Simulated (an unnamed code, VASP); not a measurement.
# MgO5: VASP beside the unnamed code

Contents of INCAR:

```
SYSTEM = MgO5
PREC     = Accurate       ! precision mode
ENCUT    = 600            ! plane-wave cutoff, eV
EDIFF    = 1E-7           ! SCF threshold, eV
ISMEAR   = 0              ! smearing method
SIGMA    = 0.1            ! smearing width, eV
LREAL    = .False.        ! projectors in reciprocal space
LASPH    = .True.         ! aspherical terms in the spheres
NELM     = 150            ! most SCF steps
ALGO     = Normal         ! electronic algorithm
ISIF     = 3              ! what is computed and relaxed
LWAVE    = .False.        ! write WAVECAR
LCHARG   = .False.        ! write CHGCAR
ISPIN    = 2              ! spin polarisation
MAGMOM   = 0 1 1 1 1 1    ! initial moments
LORBIT   = 11             ! projections on sites
GGA      = PE             ! functional
IBRION   = 2              ! ionic algorithm
NSW      = 90             ! ionic steps
EDIFFG   = -0.04          ! ionic threshold
```

Contents of KPOINTS:

```
regular mesh
0
Gamma
  4 4 4
  0 0 0
```

File POSCAR:

```
MgO5
1.0
    0.0000000000      3.3251045200      3.3251045200
    3.3251045200      0.0000000000      3.3251045200
    3.3251045200      3.3251045200      0.0000000000
Mg O
1 5
Direct
    0.0000000000      0.0000000000      0.0000000000
    0.1552574400      0.1552574400      0.1552574400
    0.1552574400      0.1552574400      0.5342276900
    0.1552574400      0.5342276900      0.1552574400
    0.5342276900      0.1552574400      0.1552574400
    0.5000000000      0.5000000000      0.5000000000
```

Input for the unnamed code:

```yaml
crystal:
  lattice:
    - [0.0, 3.32510452, 3.32510452]
    - [3.32510452, 0.0, 3.32510452]
    - [3.32510452, 3.32510452, 0.0]
  atoms:
    - { symbol: Mg, position: [0.0, 0.0, 0.0] }
    - { symbol: O, position: [0.15525744, 0.15525744, 0.15525744], spin: 1.0 }
    - { symbol: O, position: [0.15525744, 0.15525744, 0.53422769], spin: 1.0 }
    - { symbol: O, position: [0.15525744, 0.53422769, 0.15525744], spin: 1.0 }
    - { symbol: O, position: [0.53422769, 0.15525744, 0.15525744], spin: 1.0 }
    - { symbol: O, position: [0.5, 0.5, 0.5], spin: 1.0 }
basis:
  ecutwfc: 420
kpoints:
  mp_grid: { grid: [4, 4, 4] }
hamiltonian:
  xc: pbe
scf:
  occupations: { method: gaussian, width: 0.1 }
  lower_state_search: "off"
output:
  forces: true
  stress: true
  eigenvalues: true
  populations: true
magnetization:
  spin_polarized: true
relax:
  adjacent_minimum: "off"
  f_tol: 0.04
  max_steps: 70
  cell: { stress_tol: 0.4 }
```

Alike in both runs: task relaxation of cell and atoms; functional PBE; k mesh 4 × 4 × 4; occupations gaussian, width 0.1 eV; collinear spin.

|  | VASP | unnamed code |
| --- | --- | --- |
| version | VASP 6.6.1 | unnamed code |
| potentials or method | VASP PAW PBE potentials, release 64 (Mg, O), cutoff 600 eV | scalar-relativistic, plane waves, PAW |
| valence electrons in the cell | 32 | 40 |

The unnamed code gave:

| Property | Result |
| --- | --- |
| gap on the k mesh at the Fermi level, each at its own relaxed structure (eV) | none |
| net moment per atom (μB) | 1.33 |
| size of the moment on the site where the two differ most (μB) | 1.90 |
| relaxed volume (Å³/atom) | 17.40 |
| relaxed length of the cell vector where the two differ most in proportion (Å) | 5.286 |

Question: Estimate VASP's values.

Answer: gap on the k mesh at the Fermi level, each at its own relaxed structure (eV): none; net moment per atom (μB): 0.00; size of the moment on the site where the two differ most (μB): 0.00; relaxed volume (Å³/atom): 15.62; relaxed length of the cell vector where the two differ most in proportion (Å): 5.098.

The net moments are unlike, so the other rows may belong to different states. Site moments also hang on the region over which each program counts them. A gap of «none» marks a metal or a gap that the smearing closes. VASP's potentials hold 32 valence electrons a cell and the unnamed code's 40, so a difference there can come from the potentials and not from the codes.

The k mesh is coarse, so the values compare programs but aren't converged. Noted on VASP's run: the volume moved by over 15 %.

Run times:

- unnamed code: 43 s of wall time on 1 thread of an Arm Neoverse V2, started by `dft run input.yaml --threads 1 --pin off --max-ram 2560MiB --backend cpu --events-out ev --progress --plain --runs-dir out`.

Each time is that of a single run on a host shared with other jobs, which can slow it. The unnamed code's time covers its whole relaxation, of 9 steps. The unnamed code was a development build.
